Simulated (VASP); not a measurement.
# Be (P6_3/mmc) in VASP: notebook, part 2 of 2

VASP 6.6.1.

## 3. Single point, PBEsol

File INCAR:

```
SYSTEM = Be
  PREC = Accurate
  ENCUT = 520
  EDIFF = 1E-6
  ISMEAR = -1
  SIGMA = 0.05
  LREAL = .False.
  LASPH = .True.
  NELM = 100
  ALGO = Normal
  ISIF = 2
  LWAVE = .False.
  LCHARG = .False.
  GGA = PS
  NBANDS = 9
```

File KPOINTS:

```
regular mesh
0
Gamma
  25 25 14
  0 0 0
```

File POSCAR:

```
Be
1.0
    2.2540644395      0.0000000000      0.0000000000
   -1.1270322198      1.9520770664      0.0000000000
    0.0000000000      0.0000000000      3.5608162116
Be
2
Direct
    0.3333333333      0.6666666667      0.2500000000
    0.6666666667      0.3333333333      0.7500000000
```

Potentials or basis: VASP PAW PBE potentials, release 64 (Be).

The run is started by

```sh
$ cat potpaw_PBE.64/Be/POTCAR > POTCAR
$ mpirun -np 1 vasp_std > vasp.out
```

OUTCAR:

```text
SYSTEM = Be
   PREC = Accurate
   ENCUT = 520
   EDIFF = 1E-6
   ISMEAR = -1
   LREAL = .False.
   LASPH = .True.
   NELM = 100
   ISIF = 2
   GGA = PS

 ion  position               nearest neighbor table
   1  0.333  0.667  0.250-   2 2.21   2 2.21   2 2.21   2 2.21   2 2.21   2 2.21
   2  0.667  0.333  0.750-   1 2.21   1 2.21   1 2.21   1 2.21   1 2.21   1 2.21

  LATTYP: Found a hexagonal cell.
 ALAT       =     2.2540644395
 C/A-ratio  =     1.5797313285

  Lattice vectors:

[... 476 lines left out ...]

------------------------ aborting loop because EDIFF is reached ----------------------------------------

  FORCE on cell =-STRESS in cart. coord.  units (eV):
  Direction    XX          YY          ZZ          XY          YZ          ZX
  --------------------------------------------------------------------------------------
  -------------------------------------------------------------------------------------
  Total        0.0338525      0.0338525      0.0406494     -0.0000000      0.0000000     -0.0000000
  in kB        3.4616935      3.4616935      4.1567310     -0.0000000      0.0000000     -0.0000000
  external PRESSURE =       3.6933727 kB  Pullay stress =       0.0000000 kB

 VOLUME and BASIS-vectors are now :
 -----------------------------------------------------------------------------
  energy-cutoff  :      520.00
  volume of cell :       15.67
      direct lattice vectors                 reciprocal lattice vectors
     2.254064440  0.000000000  0.000000000     0.443643040  0.256137429  0.000000000
    -1.127032220  1.952077066  0.000000000     0.000000000  0.512274857  0.000000000
     0.000000000  0.000000000  3.560816212     0.000000000  0.000000000  0.280834489

 POSITION                                       TOTAL-FORCE (eV/Angst)
 -----------------------------------------------------------------------------------
     -0.00000      1.30138      0.89020         0.000000     -0.000000      0.000000
      1.12703      0.65069      2.67061        -0.000000      0.000000      0.000000
 -----------------------------------------------------------------------------------
    total drift:                                0.000000     -0.000000      0.000000

  FREE ENERGIE OF THE ION-ELECTRON SYSTEM (eV)
  ---------------------------------------------------
  free  energy   TOTEN  =        -7.9956567390 eV

  energy  without entropy=       -7.9939442057  energy(sigma->0) =       -7.99480047
```

Wall time 31 s (1 thread of Intel Xeon Platinum 8488C (Sapphire Rapids), shared host); peak memory 0.17 GiB.

What came out:

```
Free energy            : -7.9957 eV
Pressure               : 0.4 GPa
Band gap on the k mesh : zero (bands 2 and 3 overlap by 1.79 eV)
```

Levels at points of the mesh, in eV from the Fermi level:
| k point | band 1 | band 2 | band 3 | band 4 | band 5 | band 6 |
| --- | --- | --- | --- | --- | --- | --- |
| (0.00, 0.00, 0.00) | -11.50 | -4.63 | 0.99 | 16.07 | 16.07 | 18.91 |
| (0.00, 0.00, 0.50) | -9.35 | -9.35 | 10.58 | 10.58 | 17.72 | 17.72 |

Caveat: the PAW data sets were made with another functional, which shifts forces and pressure a little.

## 4. Relaxation of cell and atoms, PBEsol

This run uses another cell than the first one, of 8.11 Å³/atom.

File INCAR:

```
PREC = Accurate
ENCUT = 600
EDIFF = 1E-6
ISMEAR = -1
SIGMA = 0.05
LREAL = False
LASPH = True
NELM = 60
ALGO = Normal
ISIF = 3
LWAVE = False
LCHARG = False
GGA = PS
IBRION = 2
NSW = 100
EDIFFG = -0.003
```

File KPOINTS:

```
regular mesh
0
Gamma
  25 25 14
```

File POSCAR:

```
Be
1.0
    2.2866000000      0.0000000000      0.0000000000
   -1.1433000000      1.9802536883      0.0000000000
    0.0000000000      0.0000000000      3.5833000000
Be
2
Direct
    0.3333333333      0.6666666667      0.2500000000
    0.6666666667      0.3333333333      0.7500000000
```

Potentials or basis: VASP PAW PBE potentials, release 64 (Be).

The run is started by

```sh
$ cat potpaw_PBE.64/Be/POTCAR > POTCAR
$ mpirun -np 1 vasp_std > vasp.out
```

OUTCAR:

```text
PREC = Accurate
   ENCUT = 600
   EDIFF = 1E-6
   ISMEAR = -1
   LREAL = False
   LASPH = True
   NELM = 60
   ISIF = 3
   GGA = PS
   IBRION = 2
   NSW = 100
   EDIFFG = -0.003

 ion  position               nearest neighbor table
   1  0.333  0.667  0.250-   2 2.23   2 2.23   2 2.23   2 2.23   2 2.23   2 2.23
   2  0.667  0.333  0.750-   1 2.23   1 2.23   1 2.23   1 2.23   1 2.23   1 2.23

  LATTYP: Found a hexagonal cell.
 ALAT       =     2.2866000000
 C/A-ratio  =     1.5670865040

  Lattice vectors:

 A1 = (   2.2866000000,   0.0000000000,   0.0000000000)
 A2 = (  -1.1433000000,   1.9802536883,   0.0000000000)
 A3 = (   0.0000000000,   0.0000000000,   3.5833000000)

Analysis of symmetry for initial positions (statically):
=====================================================================
 Subroutine PRICEL returns:
 Original cell was already a primitive cell.

 Routine SETGRP: Setting up the symmetry group for a
 hexagonal supercell.

 Subroutine GETGRP returns: Found 24 space group operations
 (whereof 12 operations were pure point group operations)
 out of a pool of 24 trial point group operations.
[... 172 lines left out ...]
  -------------------------------------------------------------------------------------
  Total       -0.4418750     -0.4418750     -0.2339466      0.0000000      0.0000000      0.0000000
  in kB      -43.6330695    -43.6330695    -23.1011248      0.0000000      0.0000000      0.0000000
  external PRESSURE =     -36.7890879 kB  Pullay stress =       0.0000000 kB
[... 239 lines left out ...]
--------------------------------------- Ionic step        8  -------------------------------------------

 number of electron       4.0000000 magnetization

 Free energy of the ion-electron system (eV)
  ---------------------------------------------------
  ext. energy  EPLUGINS =         0.00000000
  ---------------------------------------------------
  free energy    TOTEN  =        -7.99576102 eV

  energy without entropy =       -7.99404520  energy(sigma->0) =       -7.99490311

 E-fermi :   7.1762     XC(G=0): -10.6289

 val. band max:        7.1718597630   @ k =   0.2800   0.2800   0.0714
 cond. band min:       7.1796990766   @ k =   0.3600   0.2800   0.2143
 fundamental gap:      0.0078393135
 Fermi energy:         7.1761801838

 k-point     1 :       0.0000    0.0000    0.0000
  band No.  band energies     occupation
      1      -4.3113      2.00000
      2       2.5538      2.00000
      3       8.1584      0.00000
      4      23.2078      0.00000
      5      23.2078      0.00000
      6      26.0483      0.00000
[... 199 lines left out ...]
 k-point    24 :       0.4400    0.0400    0.0000
  band No.  band energies     occupation
      1       1.5861      2.00000
      2       4.5138      2.00000
      3      10.1599      0.00000
      4      13.6548      0.00000
      5      14.2839      0.00000
      6      15.7233      0.00000

 [... further k-points ...]

------------------------ aborting loop because EDIFF is reached ----------------------------------------

  FORCE on cell =-STRESS in cart. coord.  units (eV):
  Direction    XX          YY          ZZ          XY          YZ          ZX
  --------------------------------------------------------------------------------------
  -------------------------------------------------------------------------------------
  Total        0.0006298      0.0006298      0.0004596      0.0000000      0.0000000     -0.0000000
  in kB        0.0642216      0.0642216      0.0468677      0.0000000      0.0000000     -0.0000000
  external PRESSURE =       0.0584370 kB  Pullay stress =       0.0000000 kB
[... 17 lines left out ...]
  FREE ENERGIE OF THE ION-ELECTRON SYSTEM (eV)
  ---------------------------------------------------
  free  energy   TOTEN  =        -7.9957610217 eV

  energy  without entropy=       -7.9940451959  energy(sigma->0) =       -7.99490311

 reached required accuracy - stopping structural energy minimisation
```

Wall time 68 s (1 thread of Intel Xeon Platinum 8488C (Sapphire Rapids), shared host); peak memory 0.16 GiB.

What came out:

| Item | Value |
| --- | --- |
| Free energy | -7.9958 eV |
| Relaxed volume | 7.86 Å³/atom |
| Relaxed cell | a = 2.256 Å, b = 2.256 Å, c = 3.564 Å, α = 90.00°, β = 90.00°, γ = 120.00° |
| Space group after relaxing (to 0.1 Å) | P6_3/mmc (No. 194) |
| Energy gained by relaxing | 3.3 meV/atom |
| Ionic steps | 8 |
| Pressure after relaxing | 0.0 GPa |
| Band gap on the k mesh | zero (bands 2 and 3 overlap by 1.79 eV) |

Step by step:
```csv
step,energy change (eV),largest force (eV/Å),pressure (GPa),volume (Å³)
1,0.0000,0.0000,-3.68,16.23
2,-0.0064,0.0000,-0.58,15.79
3,-0.0066,0.0000,0.07,15.71
4,-0.0066,0.0000,0.15,15.70
5,-0.0066,0.0000,0.07,15.70
6,-0.0066,0.0000,0.07,15.70
7,-0.0066,0.0000,0.07,15.70
8,-0.0066,0.0000,0.01,15.71
```

Final structure:
```cif
data_structure
_symmetry_space_group_name_H-M 'P 1'
_symmetry_Int_Tables_number 1
_cell_length_a 2.2562
_cell_length_b 2.2562
_cell_length_c 3.5644
_cell_angle_alpha 90.000
_cell_angle_beta 90.000
_cell_angle_gamma 120.000
_cell_volume 15.71
loop_
_atom_site_label
_atom_site_type_symbol
_atom_site_fract_x
_atom_site_fract_y
_atom_site_fract_z
_atom_site_occupancy
Be1 Be 0.33333 0.66667 0.25000 1
Be2 Be 0.66667 0.33333 0.75000 1
```

Caveat: the PAW data sets were made with another functional, which shifts forces and pressure a little.
